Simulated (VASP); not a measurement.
# FePt (P4/mmm) in VASP: a series of runs

Runs on FePt. Level: PBE. Tasks: single point.

All numbers are computed with VASP 6.6.1; they aren't measurements. Logs are shortened: lines on timing, memory, paths and dates and some standing lists are left out, and cuts for length are marked.

## Step 1: The cell of the first run

Symmetry: P4/mmm, No. 123, tetragonal system. The conventional cell has a = 2.759 Å, b = 2.759 Å, c = 3.769 Å, α = 90.00°, β = 90.00°, γ = 90.00°. Fe (site symmetry 4/mmm) has 8 Pt at 2.71 Å and 4 Fe at 2.76 Å within 3.6 Å. Within 3.6 Å of Pt (site symmetry 4/mmm) lie 8 Fe at 2.71 Å and 4 Pt at 2.76 Å.

## Step 2: Single point, PBE, collinear spin, ferromagnetic start

The input, INCAR:

```
SYSTEM = FePt
PREC = Accurate
ENCUT = 520
EDIFF = 1E-7
ISMEAR = 1
SIGMA = 0.1
LREAL = .False.
LASPH = .True.
NELM = 150
ALGO = Normal
ISIF = 2
LWAVE = .False.
LCHARG = .False.
ISPIN = 2
MAGMOM = 3.5 0
LORBIT = 11
LMAXMIX = 4
GGA = PE
NBANDS = 20
```

The input, KPOINTS:

```
Automatic mesh
0
Gamma
  10 10 7
  0 0 0
```

The input, POSCAR:

```
FePt
1.0
    2.7593396363      0.0000000000      0.0000000000
    0.0000000000      2.7593396363      0.0000000000
    0.0000000000      0.0000000000      3.7689529822
Fe Pt
1 1
Direct
    0.0000000000      0.0000000000      0.0000000000
    0.5000000000      0.5000000000      0.5000000000
```

Potentials or basis: VASP PAW PBE potentials, release 64 (Fe, Pt).

On the command line:

```console
$ cat potpaw_PBE.64/Fe/POTCAR potpaw_PBE.64/Pt/POTCAR > POTCAR
$ mpirun -np 1 vasp_std > vasp.out
```

OUTCAR:

```text
SYSTEM = FePt
   PREC = Accurate
   ENCUT = 520
   EDIFF = 1E-7
   ISMEAR = 1
   LREAL = .False.
   LASPH = .True.
   NELM = 150
   ISIF = 2
   ISPIN = 2
   LORBIT = 11
   GGA = PE

 ion  position               nearest neighbor table
   1  0.000  0.000  0.000-   2 2.71   2 2.71   2 2.71   2 2.71   2 2.71   2 2.71   2 2.71   2 2.71

   2  0.500  0.500  0.500-   1 2.71   1 2.71   1 2.71   1 2.71   1 2.71   1 2.71   1 2.71   1 2.71

  LATTYP: Found a simple tetragonal cell.
 ALAT       =     2.7593396363
 C/A-ratio  =     1.3658894804

  Lattice vectors:

 A1 = (   2.7593396363,   0.0000000000,   0.0000000000)
 A2 = (   0.0000000000,   2.7593396363,   0.0000000000)
 A3 = (   0.0000000000,   0.0000000000,   3.7689529822)

Analysis of symmetry for initial positions (statically):
=====================================================================
 Subroutine PRICEL returns:
 Original cell was already a primitive cell.

 Routine SETGRP: Setting up the symmetry group for a
 simple tetragonal supercell.

 Subroutine GETGRP returns: Found 16 space group operations
 (whereof 16 operations were pure point group operations)
 out of a pool of 16 trial point group operations.

The static configuration has the point symmetry D_4h.

Analysis of symmetry for dynamics (positions and initial velocities):
=====================================================================
 Subroutine PRICEL returns:
 Original cell was already a primitive cell.

 Routine SETGRP: Setting up the symmetry group for a
 simple tetragonal supercell.

 Subroutine GETGRP returns: Found 16 space group operations
 (whereof 16 operations were pure point group operations)
 out of a pool of 16 trial point group operations.

The dynamic configuration has the point symmetry D_4h.

Analysis of structural, dynamic, and magnetic symmetry:
=====================================================================
 Subroutine PRICEL returns:
 Original cell was already a primitive cell.

 Routine SETGRP: Setting up the symmetry group for a
 simple tetragonal supercell.

 Subroutine GETGRP returns: Found 16 space group operations
 (whereof 16 operations were pure point group operations)
 out of a pool of 16 trial point group operations.

The overall configuration has the point symmetry D_4h.

 Subroutine INISYM returns: Found 16 space group operations
 (whereof 16 operations are pure point group operations),
 and found     1 'primitive' translations

----------------------------------------------------------------------------------------

                                     Primitive cell

  volume of cell :      28.6966

  direct lattice vectors                    reciprocal lattice vectors
     2.759339636  0.000000000  0.000000000     0.362405551  0.000000000  0.000000000
     0.000000000  2.759339636  0.000000000     0.000000000  0.362405551  0.000000000
     0.000000000  0.000000000  3.768952982     0.000000000  0.000000000  0.265325677

  length of vectors
     2.759339636  2.759339636  3.768952982     0.362405551  0.362405551  0.265325677

  position of ions in fractional coordinates (direct lattice)
     0.000000000  0.000000000  0.000000000
     0.500000000  0.500000000  0.500000000

  ion indices of the primitive-cell ions
   primitive index   ion index
                 1           1
                 2           2

----------------------------------------------------------------------------------------

 KPOINTS: Automatic mesh

Automatic generation of k-mesh.
 Grid dimensions read from file:
 generate k-points for:   10   10    7

 Generating k-lattice:

  Cartesian coordinates                     Fractional coordinates (reciprocal lattice)
     0.036240555  0.000000000  0.000000000     0.100000000  0.000000000  0.000000000
     0.000000000  0.036240555  0.000000000     0.000000000  0.100000000  0.000000000
     0.000000000  0.000000000  0.037903668     0.000000000  0.000000000  0.142857143

  Length of vectors
     0.036240555  0.036240555  0.037903668

  Shift w.r.t. Gamma in fractional coordinates (k-lattice)
     0.000000000  0.000000000  0.000000000

 Subroutine IBZKPT returns following result:
 ===========================================

 Found     84 irreducible k-points:

 Following reciprocal coordinates:
            Coordinates               Weight
  0.000000  0.000000  0.000000      1.000000
  0.100000  0.000000  0.000000      4.000000
  0.200000  0.000000  0.000000      4.000000
  0.300000  0.000000  0.000000      4.000000
  0.400000  0.000000  0.000000      4.000000
  0.500000  0.000000  0.000000      2.000000
[... 16 lines left out ...]
  0.100000  0.000000  0.142857      8.000000
  0.200000  0.000000  0.142857      8.000000
 [... further k-points ...]
   k-points           NKPTS =     84   k-points in BZ     NKDIM =     84   number of bands    NBANDS=     20
   number of dos      NEDOS =    301   number of ions     NIONS =      2
   total plane-waves  NPLWV =  16128
   dimension x,y,z NGX =    24 NGY =   24 NGZ =   28
   dimension x,y,z NGXF=    48 NGYF=   48 NGZF=   56
   ions per type =               1   1
   NGX,Y,Z   is equivalent  to a cutoff of  14.46, 14.46, 12.35 a.u.
   NGXF,Y,Z  is equivalent  to a cutoff of  28.92, 28.92, 24.70 a.u.
 SYSTEM =  FePt
   PREC   = accura    normal or accurate (medium, high low for compatibility)
   ISTART =      0    job   : 0-new  1-cont  2-samecut
   ICHARG =      2    charge: 1-file 2-atom 10-const
   ISPIN  =      2    spin polarized calculation?
   LNONCOLLINEAR =      F non collinear calculations
   LSORBIT =      F    spin-orbit coupling
   LASPH  =      T    aspherical Exc in radial PAW
   ENCUT  =  520.0 eV  38.22 Ry    6.18 a.u.   5.13  5.13  7.01*2*pi/ulx,y,z
   NELM   =    150;   NELMIN=  2; NELMDL= -5     # of ELM steps
   EDIFF  = 0.1E-06   stopping-criterion for ELM
   LREAL  =      F    real-space projection
   EDIFFG = 0.1E-05   stopping-criterion for IOM
   NSW    =      0    number of steps for IOM
   IBRION =     -1    ionic relax: 0-MD 1-quasi-New 2-CG
   NFREE  =      0    steps in history (QN), initial steepest desc. (CG)
   ISIF   =      2    stress and relaxation
   ISYM   =      2    0-nonsym 1-usesym 2-fastsym
   POTIM  = 0.5000    time-step for ionic-motion
   TEBEG  =    0.0;   TEEND  =   0.0 temperature during run
   PSTRESS=    0.0 pullay stress
   NELECT =      18.0000    total number of electrons
   NUPDOWN=      -1.0000    fix difference up-down
   EMIN   =  10.00;   EMAX   =-10.00  energy-range for DOS
   EFERMI =   0.00;   METHOD = LEGACY
   ISMEAR =     1;   SIGMA  =   0.10  broadening in eV -4-tet -1-fermi 0-gaus
   EFERMI_NEDOS =   21; number of points for ismear=-14 and -15
   IALGO  =     38    algorithm
   IMIX   =      4    mixing-type and parameters
     AMIX     =   0.40;   BMIX     =  1.00
     AMIX_MAG =   1.60;   BMIX_MAG =  1.00
  volume/ion in A,a.u.               =      14.35        96.83
  Fermi-wavevector in a.u.,A,eV,Ry     =   1.401378  2.648221 26.719945  1.963861
  Thomas-Fermi vector in A             =   2.524245
   LORBIT       =     11    0 simple, 1 ext, 2 COOP (PROOUT), +10 PAW based schemes
   GGA     = PE    functional components
   LHFCALC =     F    Hartree Fock is set to
   AEXX    =    0.0000 exact exchange contribution
   IVDW    =     0    specifies the selected vdW correction
   LEPSILON=     F    determine dielectric tensor
   LRPA    =     F    only Hartree local field effects (RPA)
 spin polarized calculation
 Methfessel and Paxton  Order N= 1 SIGMA  =   0.10
  energy-cutoff  :      520.00
  volume of cell :       28.70
 maximum number of plane-waves:       788
 NGX is ok and might be reduce to    24

 number of electron      17.9999998 magnetization       3.3579909

 Free energy of the ion-electron system (eV)
  ---------------------------------------------------
  ext. energy  EPLUGINS =         0.00000000
  ---------------------------------------------------
  free energy    TOTEN  =       -14.79423397 eV

  energy without entropy =      -14.79460280  energy(sigma->0) =      -14.79435691

 E-fermi :   8.1854     XC(G=0): -12.8329

 val. band max:        8.1726649535   @ k =   0.3000   0.2000   0.0000
 cond. band min:       8.1876214784   @ k =   0.5000   0.4000   0.4286
 fundamental gap:      0.0149565249
 Fermi energy:         8.1853624438

 spin component 1

 k-point     1 :       0.0000    0.0000    0.0000
  band No.  band energies     occupation
      1      -1.1087      1.00000
      2       2.0922      1.00000
      3       2.2991      1.00000
      4       4.8015      1.00000
      5       4.8015      1.00000
      6       5.2630      1.00000
[... 12 lines left out ...]
     19      29.3919      0.00000
     20      29.3919      0.00000

 k-point     2 :       0.1000    0.0000    0.0000
  band No.  band energies     occupation
      1      -0.8594      1.00000
      2       2.2266      1.00000
      3       2.4608      1.00000
      4       4.7102      1.00000
      5       4.8702      1.00000
      6       5.3260      1.00000
[... 12 lines left out ...]
     19      28.8900      0.00000
     20      29.8515      0.00000

 k-point     3 :       0.2000    0.0000    0.0000
  band No.  band energies     occupation
      1      -0.1620      1.00000
      2       2.5309      1.00000
      3       2.9706      1.00000
      4       4.4553      1.00000
      5       5.0686      1.00000
      6       5.4106      1.00000
[... 12 lines left out ...]
     19      29.1579      0.00000
     20      31.1493      0.00000

 k-point     4 :       0.3000    0.0000    0.0000
  band No.  band energies     occupation
      1       0.8286      1.00000
      2       2.9510      1.00000
      3       3.6257      1.00000
      4       4.0918      1.00000
      5       5.2675      1.00000
      6       5.2885      1.00000
[... 429 lines left out ...]
 k-point    23 :       0.1000    0.0000    0.1429
  band No.  band energies     occupation
      1      -0.6195      1.00000
      2       2.3240      1.00000
      3       2.5348      1.00000
      4       4.7602      1.00000
      5       4.9391      1.00000
      6       5.2665      1.00000
[... 12 lines left out ...]
     19      28.8188      0.00000
     20      29.4875      0.00000

 k-point    24 :       0.2000    0.0000    0.1429
  band No.  band energies     occupation
      1       0.0525      1.00000
      2       2.5988      1.00000
      3       3.0661      1.00000
      4       4.4789      1.00000
      5       5.0389      1.00000
      6       5.3777      1.00000
[... 12 lines left out ...]
     19      30.7251      0.00000
     20      30.8218      0.00000

 [... further k-points ...]

 spin component 2

 k-point     1 :       0.0000    0.0000    0.0000
  band No.  band energies     occupation
      1      -0.9719      1.00000
      2       2.6988      1.00000
      3       2.7225      1.00000
      4       5.9235      1.00000
      5       5.9235      1.00000
      6       7.4341      1.00000
[... 12 lines left out ...]
     19      29.5023      0.00000
     20      29.5023      0.00000

 k-point     2 :       0.1000    0.0000    0.0000
  band No.  band energies     occupation
      1      -0.7214      1.00000
      2       2.7973      1.00000
      3       2.9291      1.00000
      4       5.6881      1.00000
      5       5.9910      1.00000
      6       7.2659      1.00000
[... 12 lines left out ...]
     19      29.1941      0.00000
     20      29.9684      0.00000

 k-point     3 :       0.2000    0.0000    0.0000
  band No.  band energies     occupation
      1      -0.0214      1.00000
      2       3.0463      1.00000
      3       3.5290      1.00000
      4       5.1048      1.00000
      5       6.1816      1.00000
      6       6.8422      1.00000
[... 12 lines left out ...]
     19      29.4448      0.00000
     20      31.2575      0.00000

 k-point     4 :       0.3000    0.0000    0.0000
  band No.  band energies     occupation
      1       0.9710      1.00000
      2       3.4105      1.00000
      3       4.3102      1.00000
      4       4.4604      1.00000
      5       6.3530      1.00000
      6       6.4544      1.00000
[... 429 lines left out ...]
 k-point    23 :       0.1000    0.0000    0.1429
  band No.  band energies     occupation
      1      -0.4831      1.00000
      2       2.8593      1.00000
      3       2.9976      1.00000
      4       5.7047      1.00000
      5       6.0350      1.00000
      6       7.2871      1.00000
[... 12 lines left out ...]
     19      29.3059      0.00000
     20      29.6965      0.00000

 k-point    24 :       0.2000    0.0000    0.1429
  band No.  band energies     occupation
      1       0.1981      1.00000
      2       3.0854      1.00000
      3       3.6161      1.00000
      4       5.0607      1.00000
      5       6.1566      1.00000
      6       6.8585      1.00000
[... 12 lines left out ...]
     19      30.9572      0.00000
     20      31.1240      0.00000

 [... further k-points ...]

------------------------ aborting loop because EDIFF is reached ----------------------------------------

  FORCE on cell =-STRESS in cart. coord.  units (eV):
  Direction    XX          YY          ZZ          XY          YZ          ZX
  --------------------------------------------------------------------------------------
  -------------------------------------------------------------------------------------
  Total       -0.8491857     -0.8491857     -0.8219835      0.0000000      0.0000000      0.0000000
  in kB      -47.4113399    -47.4113399    -45.8925973      0.0000000      0.0000000      0.0000000
  external PRESSURE =     -46.9050924 kB  Pullay stress =       0.0000000 kB

 VOLUME and BASIS-vectors are now :
 -----------------------------------------------------------------------------
  energy-cutoff  :      520.00
  volume of cell :       28.70
      direct lattice vectors                 reciprocal lattice vectors
     2.759339636  0.000000000  0.000000000     0.362405551  0.000000000  0.000000000
     0.000000000  2.759339636  0.000000000     0.000000000  0.362405551  0.000000000
     0.000000000  0.000000000  3.768952982     0.000000000  0.000000000  0.265325677

 POSITION                                       TOTAL-FORCE (eV/Angst)
 -----------------------------------------------------------------------------------
      0.00000      0.00000      0.00000         0.000000      0.000000      0.000000
      1.37967      1.37967      1.88448         0.000000      0.000000      0.000000
 -----------------------------------------------------------------------------------
    total drift:                                0.000000      0.000000     -0.000000

  FREE ENERGIE OF THE ION-ELECTRON SYSTEM (eV)
  ---------------------------------------------------
  free  energy   TOTEN  =       -14.7942339668 eV

  energy  without entropy=      -14.7946027985  energy(sigma->0) =      -14.79435691

 total charge

# of ion       s       p       d       tot
------------------------------------------
    1        0.396   0.422   6.090   6.908
    2        0.695   0.619   8.033   9.347
--------------------------------------------------
tot          1.091   1.041  14.123  16.255

 magnetization (x)

# of ion       s       p       d       tot
------------------------------------------
    1        0.006  -0.006   2.993   2.993
    2       -0.025  -0.063   0.437   0.348
--------------------------------------------------
tot         -0.019  -0.070   3.430   3.341
```

Run time: 49 s. Hardware: 1 thread of Intel Xeon 8481C, shared host; peak memory 0.22 GiB.

What came out:

```yaml
Free_energy: -14.7942 eV
Pressure: -4.7 GPa
Net_moment: 3.36 μB per cell
Site_moments: Fe +2.99; Pt +0.35 μB
Valence_electrons_inside_the_program's_atomic_spheres: Fe 6.91; Pt 9.35
```

Stress tensor (GPa, compression positive):
```
-4.74  0.00  0.00
 0.00 -4.74  0.00
 0.00  0.00 -4.59
```

Levels at points of the mesh, in eV from the Fermi level:
Spin up:
| k point | band 9 | band 10 | band 11 | band 12 | band 13 | band 14 |
| --- | --- | --- | --- | --- | --- | --- |
| (0.00, 0.00, 0.00) | -0.58 | -0.51 | -0.51 | 2.24 | 9.27 | 11.39 |
| (0.50, 0.00, 0.00) | -2.23 | -1.60 | -0.03 | 1.85 | 10.18 | 10.21 |
| (0.50, 0.50, 0.00) | -0.61 | 0.45 | 1.59 | 1.59 | 7.18 | 9.51 |
Spin down:
| k point | band 4 | band 5 | band 6 | band 7 | band 8 | band 9 | band 10 | band 11 | band 12 | band 13 |
| --- | --- | --- | --- | --- | --- | --- | --- | --- | --- | --- |
| (0.00, 0.00, 0.00) | -2.26 | -2.26 | -0.75 | -0.73 | 0.58 | 1.58 | 1.58 | 1.62 | 2.42 | 10.13 |
| (0.50, 0.00, 0.00) | -3.35 | -2.34 | -1.34 | -1.09 | -0.79 | 0.55 | 0.68 | 2.20 | 2.45 | 10.93 |
| (0.50, 0.50, 0.00) | -4.54 | 0.85 | 1.17 | 1.59 | 1.64 | 1.65 | 1.65 | 1.72 | 1.72 | 7.99 |

Caveat: the cell stands under tension; spin-orbit coupling is left out, which moves the levels of the heavy elements.

## Step 3: Single point, PBE, collinear spin, ferromagnetic start

This run uses another cell than the first one, of 14.62 Å³/atom.

INCAR is that of step 2.

The input, KPOINTS:

```
regular mesh
0
Gamma
  10 10 7
  0 0 0
```

The input, POSCAR:

```
FePt
1.0
    2.7769155219      0.0000000000      0.0000000000
    0.0000000000      2.7769155219      0.0000000000
    0.0000000000      0.0000000000      3.7929596994
Fe Pt
1 1
Direct
    0.0000000000      0.0000000000      0.0000000000
    0.5000000000      0.5000000000      0.5000000000
```

Potentials or basis: VASP PAW PBE potentials, release 64 (Fe, Pt).

On the command line:

```console
$ cat potpaw_PBE.64/Fe/POTCAR potpaw_PBE.64/Pt/POTCAR > POTCAR
$ mpirun -np 1 vasp_std > vasp.out
```

It took 54 s on 1 thread of Intel Xeon 8481C, shared host; peak memory 0.22 GiB.

Results (log left out):

```yaml
Free_energy: -14.7726 eV
Pressure: -8.0 GPa
Net_moment: 3.39 μB per cell
Site_moments: Fe +3.02; Pt +0.35 μB
Valence_electrons_inside_the_program's_atomic_spheres: Fe 6.87; Pt 9.31
```

Stress tensor (GPa, compression positive):
```
-7.99  0.00  0.00
 0.00 -7.99  0.00
 0.00  0.00 -7.89
```

Levels at points of the mesh, in eV from the Fermi level:
Spin up:
| k point | band 9 | band 10 | band 11 | band 12 | band 13 | band 14 |
| --- | --- | --- | --- | --- | --- | --- |
| (0.00, 0.00, 0.00) | -0.59 | -0.55 | -0.55 | 2.23 | 9.06 | 11.27 |
| (0.50, 0.00, 0.00) | -2.25 | -1.57 | -0.08 | 1.79 | 10.07 | 10.07 |
| (0.50, 0.50, 0.00) | -0.66 | 0.41 | 1.59 | 1.59 | 7.00 | 9.29 |
Spin down:
| k point | band 5 | band 6 | band 7 | band 8 | band 9 | band 10 | band 11 | band 12 |
| --- | --- | --- | --- | --- | --- | --- | --- | --- |
| (0.00, 0.00, 0.00) | -2.20 | -0.73 | -0.69 | 0.58 | 1.55 | 1.55 | 1.61 | 2.41 |
| (0.50, 0.00, 0.00) | -2.27 | -1.31 | -1.04 | -0.73 | 0.57 | 0.69 | 2.14 | 2.40 |
| (0.50, 0.50, 0.00) | 0.82 | 1.14 | 1.57 | 1.62 | 1.62 | 1.62 | 1.72 | 1.72 |

Caveat: the cell stands under tension; spin-orbit coupling is left out, which moves the levels of the heavy elements.
